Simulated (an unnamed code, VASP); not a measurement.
**Two plane-wave programs on Ca**

```
Ca
1.0
    -2.74453    2.26045    2.01702
     2.26045   -2.74453    2.01702
     5.17063    5.17063   -2.90363
Ca
2
Cartesian
  2.6365 7.2207 -0.8866
  0.8816 3.8049 0.5652
```

Alike in both runs: task single point; functional r2SCAN; k mesh 12 × 12 × 6; occupations fermi-dirac, width 0.1 eV; no spin polarisation.

```csv
,VASP,unnamed code
version,VASP 6.6.1,unnamed code
potentials or method,"VASP PAW PBE potentials, release 64 (Ca_sv)","plane waves (500 eV) with PAW, scalar-relativistic"
plane-wave cutoff (eV),520,500
valence electrons in the cell,20,20
```

```tsv
	VASP	unnamed code	unnamed code less VASP
pressure (GPa)	-1.7	-1.7	-0.02
traceless stress, the component that is largest in VASP (GPa)	-0.10	-0.11	-0.002
```

VASP's potentials were made for PBE, not for r2SCAN.

Time and hardware:

- unnamed code: 72 s of wall time on 1 thread of an Intel Xeon Platinum 8259CL (Skylake/Cascade Lake), started by `dft run input.yaml --threads 1 --pin off --max-ram 3584MiB --backend cpu --events-out ev --progress --plain --runs-dir out`.

Each time is that of a single run on a shared host, so it is rough. A run may also have computed things that aren't shown. The unnamed code was a development build.
